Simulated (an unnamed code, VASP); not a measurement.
## W16CO in VASP and in the unnamed code

Contents of INCAR:

```
SYSTEM = W16CO
PREC     = Accurate       ! precision mode
ENCUT    = 520            ! plane-wave cutoff, eV
EDIFF    = 1E-7           ! SCF threshold, eV
ISMEAR   = 0              ! smearing method
SIGMA    = 0.1            ! smearing width, eV
LREAL    = Auto         
LASPH    = .TRUE.         ! aspherical terms in the spheres
NELM     = 80             ! most SCF steps
ALGO     = Normal         ! electronic algorithm
ISIF     = 2              ! what is computed and relaxed
LWAVE    = .FALSE.        ! write WAVECAR
LCHARG   = .TRUE.         ! write CHGCAR
LDIPOL   = .TRUE.       
IDIPOL   = 3            
DIPOL    = 0.5 0.5 0.306
GGA      = PE             ! functional
LELF     = .TRUE.         ! ELF
LVHAR    = .TRUE.       
LVACPOTAV= .TRUE.       
NBANDS   = 132            ! bands
```

KPOINTS

```
Automatic mesh
0
G
  4 4 1
  0 0 0
```

Contents of POSCAR:

```
W16CO
1.0
    6.3673983408      0.0000000000      0.0000000000
    0.0000000000      6.3673983408      0.0000000000
    0.0000000000      0.0000000000     22.6425775155
W C O
16 1 1
Direct
    0.2500000000      0.2500000000      0.1766583331
    0.2500000000      0.7500000000      0.1766583331
    0.7500000000      0.2500000000      0.1766583331
    0.7500000000      0.7500000000      0.1766583331
    0.0000000000      0.0000000000      0.2469617067
    0.0000000000      0.5000000000      0.2469617067
    0.5000000000      0.0000000000      0.2469617067
    0.5000000000      0.5000000000      0.2469617067
    0.2500000000      0.2500000000      0.3202031065
    0.2500000000      0.7500000000      0.3202031065
    0.7500000000      0.2500000000      0.3202031065
    0.7500000000      0.7500000000      0.3202031065
    0.0000000000      0.0000000000      0.3816958343
    0.0000000000      0.5000000000      0.3816958343
    0.5000000000      0.0000000000      0.3816958343
    0.5000000000      0.5000000000      0.3816958343
    0.0000000000      0.0000000000      0.4929905841
    0.1244298993      0.1244298993      0.5062501210
```

Input for the unnamed code:

```yaml
crystal:
  lattice:
    - [6.3673983408, 0.0, 0.0]
    - [0.0, 6.3673983408, 0.0]
    - [0.0, 0.0, 22.6425775155]
  atoms:
    - { symbol: W, position: [0.25, 0.25, 0.1766583331] }
    - { symbol: W, position: [0.25, 0.75, 0.1766583331] }
    - { symbol: W, position: [0.75, 0.25, 0.1766583331] }
    - { symbol: W, position: [0.75, 0.75, 0.1766583331] }
    - { symbol: W, position: [0.0, 0.0, 0.2469617067] }
    - { symbol: W, position: [0.0, 0.5, 0.2469617067] }
    - { symbol: W, position: [0.5, 0.0, 0.2469617067] }
    - { symbol: W, position: [0.5, 0.5, 0.2469617067] }
    - { symbol: W, position: [0.25, 0.25, 0.3202031065] }
    - { symbol: W, position: [0.25, 0.75, 0.3202031065] }
    - { symbol: W, position: [0.75, 0.25, 0.3202031065] }
    - { symbol: W, position: [0.75, 0.75, 0.3202031065] }
    - { symbol: W, position: [0.0, 0.0, 0.3816958343] }
    - { symbol: W, position: [0.0, 0.5, 0.3816958343] }
    - { symbol: W, position: [0.5, 0.0, 0.3816958343] }
    - { symbol: W, position: [0.5, 0.5, 0.3816958343] }
    - { symbol: C, position: [0.0, 0.0, 0.4929905841] }
    - { symbol: O, position: [0.1244298993, 0.1244298993, 0.506250121] }
basis:
  ecutwfc: 420
kpoints:
  mp_grid: { grid: [4, 4, 1] }
hamiltonian:
  xc: pbe
  pseudopotentials: { kind: paw, paw: { folder: soft_1 } }
scf:
  occupations: { method: gaussian, width: 0.1 }
output:
  forces: true
  eigenvalues: true
efield:
  axis: 3
  dipole_correction: true
  ramp_width: 0.04
```

Alike in both runs: task single point; functional PBE; k mesh 4 × 4 × 1; occupations gaussian, width 0.1 eV; no spin polarisation.

|  | VASP | unnamed code |
| --- | --- | --- |
| version | VASP 6.6.1 | unnamed code |
| potentials or method | VASP PAW PBE potentials, release 64 (W_sv, C, O) | scalar-relativistic, plane waves, PAW |
| plane-wave cutoff (eV) | 520 | 420 |
| valence electrons in the cell | 234 | 234 |

```csv
,VASP,unnamed code,unnamed code less VASP
gap on the k mesh at the Fermi level (eV),none,none,-
rms of the force components (eV/Å),0.824,0.830,+0.0056
"work function, face that differs most (eV)",3.91,3.90,-0.006
```

Atom by atom the forces differ by 0.153 eV/Å (rms over components). A gap of «none» marks a metal or a gap that the smearing closes.

Neither program's run includes spin-orbit coupling. Noted on VASP's run: the standard files for N, O and F lose accuracy on very short bonds.

How long it took:

- unnamed code: 30 s of wall time on 8 threads of an Arm Neoverse N1, started by `dft run input.yaml --threads 8 --pin off --max-ram 22528MiB --backend cpu --events-out ev --progress --plain --runs-dir out`.

Each time is that of a single run on a host shared with other jobs, which can slow it. A time includes anything else that the run computed. The unnamed code was a development build.
